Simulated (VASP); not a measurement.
Runs of VASP 6.6.1 on BeTe. The structure is that of space group F-43m (No. 216), or close to it. The cells are those of the table. 

```csv
level,cell,smearing,gap on the mesh (eV),pressure (GPa)
PBEsol,"a = 3.964 Å, angles 60.0°, 2 atoms",fermi-dirac 0.02 eV,1.82,0.2
PBEsol,"a = 3.879 Å, angles 60.0°, 2 atoms",gaussian 0.02 eV,1.65,(a)
PBEsol,"a = 3.839 Å, angles 60.0°, 2 atoms",gaussian 0.02 eV,1.56,7.3
PBE,"a = 4.059 Å, angles 60.0°, 2 atoms",gaussian 0.02 eV,2.11,(c)
PBEsol,"a = 3.968, b = 3.889, c = 3.889 Å, angles 60.0, 60.7, 60.7°, 2 atoms",gaussian 0.02 eV,1.64,(b)
```

Alike in all rows: task single point; potentials or basis VASP PAW PBE potentials, release 64 (Be, Te); no spin polarisation; k mesh 8 × 8 × 8; cutoff (eV) 600.

Question: Estimate the missing entries.

Answer: (a) 4.7; (b) 2.4; (c) -2.0.

Caveats: spin-orbit coupling is left out, which moves the levels of the heavy elements; the PAW data sets were made with another functional, which shifts forces and pressure a little (some runs).

A k mesh can miss the band edges, and the runs leave out spin-orbit coupling on Te.

Wall times with 2 atoms in the input: PBEsol single point (4 runs), 16 to 40 s each; PBE single point, 28 s. They ran on one MPI rank of Intel Xeon 8259CL or Intel Xeon Platinum 8375C (Ice Lake). Launch command: `mpirun -np 1 vasp_std > vasp.out`. Each time covers all that its run computed. The hosts were shared with other jobs.
